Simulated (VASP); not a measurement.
A run of VASP 6.6.1 is set up as follows.

Contents of INCAR:

```
SYSTEM = Zn
PREC = Accurate
ENCUT = 520
EDIFF = 1E-7
ISMEAR = 0
SIGMA = 0.1
LREAL = .FALSE.
LASPH = .TRUE.
NELM = 100
ALGO = Fast
ISIF = 2
LWAVE = .FALSE.
LCHARG = .FALSE.
GGA = PE
NBANDS = 19
```

The input KPOINTS:

```
Automatic mesh
0
G
  6 4 6
  0 0 0
```

POSCAR

```
Zn
1.0
    3.3212958923      0.0000000000      0.0008471198
    0.0000000000      5.2596651491      0.0000000000
   -1.6532839040      0.0000000000      2.9284177126
Zn
2
Direct
    0.6200399462      0.2500000000      0.7790291115
    0.3799600538      0.7500000000      0.2209708885
```

Potentials or basis: VASP PAW PBE potentials, release 64 (Zn).

Command:

```console
$ cat potpaw_PBE.64/Zn/POTCAR > POTCAR
$ mpirun -np 1 vasp_std > vasp.out
```

**Question.** What does it give for the band gap on the k mesh?

**Answer.** Zero (bands 12 and 13 overlap by 1.07 eV).

**Question.** Predict the pressure.

**Answer.** -6.3 GPa.

**Question.** What does it give for the largest force?

**Answer.** 0.050 eV/Å.

Forces on the atoms (eV/Å):
```
Zn  -0.034  0.000 -0.037
Zn   0.034  0.000  0.037
```

Caveat: the k points lie up to 0.36 Å⁻¹ apart, too coarse for converged energies and pressures of a metal; the cell differs from its parent crystal (Hg replaced by Zn, lengths x 0.955, strained).

Cost: the PBE single point behind this (2 atoms in its input) took 32 s of wall time on one MPI rank of AMD EPYC 9R45 (Zen 5). The host was shared, so the time is rough.
